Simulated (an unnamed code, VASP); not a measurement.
One calculation of Zr2F3, two programs

```
Zr F
1.0
     3.53958    2.04358    2.01317
    -3.53958    2.04358    2.01317
     0.00000   -4.08715    2.01317
Zr F
2 3
Direct
  0.73518 0.73518 0.73518
  0.26482 0.26482 0.26482
  0.00000 0.00000 0.50000
  0.50000 0.00000 0.00000
  0.00000 0.50000 0.00000
```

Alike in both runs: functional PBE; k mesh 12 × 12 × 12; occupations gaussian, width 0.1 eV; no spin polarisation.

The unnamed code relaxed the structure, and its values are those at the end. VASP's run is a single point on that final structure, the one shown.

|  | VASP | unnamed code |
| --- | --- | --- |
| version | VASP 6.6.1 | unnamed code |
| potentials or method | VASP PAW PBE potentials, release 64 (Zr_sv, F) | scalar-relativistic, plane waves, PAW |
| plane-wave cutoff (eV) | 520 | 420 |
| valence electrons in the cell | 45 | 45 |

```csv
,VASP,unnamed code,unnamed code less VASP
gap on the k mesh at the Fermi level (eV),none,none,-
pressure (GPa),0.0,0.0,0.00
rms of the force components (eV/Å),0.007,0.002,-0.0053
```

A gap of «none» marks a metal or a gap that the smearing closes. With one functional, cell and mesh, what is left measures potentials, basis and numerics.

Time and hardware:

- unnamed code: 273 s of wall time on 1 thread of an Intel Xeon at 2.5 GHz (Skylake/Cascade Lake), started by `dft run input.yaml --threads 1 --pin off --max-ram 2560MiB --backend cpu --events-out ev --progress --plain --runs-dir out`.

Each time is that of a single run on a shared host, so it is rough. The unnamed code's time covers its whole relaxation, of 5 steps. The unnamed code was a development build.
